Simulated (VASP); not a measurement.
Wanted: the native input for a VASP 6.6.1 run.

```yaml
Task: single point
Functional: PBE
Dispersion: D3(BJ)
Potentials_or_basis: VASP PAW PBE potentials, release 64 (C, O, H)
Cutoff: 520 eV
k_mesh: 1 × 1 × 1
Occupations: fermi-dirac, width 0.002 eV
Spin: no spin polarisation
Dipole_correction: no
Further_INCAR_settings: LREAL = Auto; ALGO = Normal; EDIFF = 1e-07; NBANDS = 70
```

The structure of H2CO lies in POSCAR:

```
H2CO
1.0
    8.7538210000      0.0000000000      0.0000000000
    0.0000000000      8.7538210000      0.0000000000
    0.0000000000      0.0000000000      8.7538210000
C O H
8 8 16
Direct
    0.5406553321      0.7555900446      0.5461386519
    0.3406512425      0.2035568239      0.4227868036
    0.2805403492      0.8912907860      0.8160893397
    0.1539898977      0.5997952209      0.4082788533
    0.6073119384      0.6812796378      0.1397561134
    0.7716287550      0.2942486487      0.1335873786
    0.2764507065      0.4293096695      0.9299367670
    0.9330668288      0.0826610460      0.6975353963
    0.4161839727      0.7086276953      0.5510736397
    0.6697646662      0.7826410890      0.5535068629
    0.3176441465      0.0740819352      0.4562236308
    0.3568270359      0.3349508746      0.4073421195
    0.1823318069      0.8295577440      0.7501981135
    0.3894299415      0.9524526490      0.8630973834
    0.1172516550      0.5284777927      0.5160603581
    0.1768941814      0.6712154612      0.3001089467
    0.6506644356      0.6418568531      0.0373665397
    0.6428392813      0.6061581565      0.2331667508
    0.4733247344      0.6815423802      0.1449995379
    0.6306617419      0.8080014430      0.1767456748
    0.8178714187      0.2340920611      0.2396439224
    0.7206338809      0.4005907820      0.1702913505
    0.6795546768      0.2252502079      0.0791083117
    0.8661132093      0.3059349740      0.0461626986
    0.3726829690      0.3782234067      0.9971759761
    0.1936640011      0.3335800446      0.9107679949
    0.2987495403      0.4590109850      0.8113942472
    0.2293626977      0.5274839410      0.9910872064
    0.9875458957      0.1571428066      0.7894495444
    0.8123195574      0.1045029365      0.7035213537
    0.9473577310     -0.0281477083      0.7419617102
    0.9765449853      0.1119282654      0.5840192528
```

These files were run (other wordings do the same):

INCAR

```
SYSTEM = H2CO
PREC     = Accurate       ! precision mode
ENCUT    = 520            ! plane-wave cutoff, eV
EDIFF    = 1E-7           ! SCF threshold, eV
ISMEAR   = -1             ! smearing method
SIGMA    = 0.002          ! smearing width, eV
LREAL    = Auto         
LASPH    = .TRUE.         ! aspherical terms in the spheres
NELM     = 60             ! most SCF steps
ALGO     = Normal         ! electronic algorithm
ISIF     = 2              ! what is computed and relaxed
LWAVE    = .FALSE.        ! write WAVECAR
LCHARG   = .FALSE.        ! write CHGCAR
GGA      = PE             ! functional
IVDW     = 12             ! dispersion correction
NBANDS   = 70             ! bands
```

KPOINTS

```
Automatic mesh
0
G
  1 1 1
  0 0 0
```

Potentials or basis: VASP PAW PBE potentials, release 64 (C, O, H).

The run is started by

```console
$ cat potpaw_PBE.64/C/POTCAR potpaw_PBE.64/O/POTCAR potpaw_PBE.64/H/POTCAR > POTCAR
$ mpirun -np 1 vasp_gam > vasp.out
```

It gave:

```yaml
Pressure: 0.2 GPa
Largest_force: 5.362 eV/Å
Band_gap_on_the_k_mesh: 6.28 eV
Dispersion_energy_per_atom: -0.025 eV
```

Caveat: the k points lie up to 0.72 Å⁻¹ apart; the atoms stand as in a frame of molecular dynamics.

It took 92 s on 1 thread of AMD EPYC 7R13 Processor (Zen 3) (shared host), peak memory 0.62 GiB.
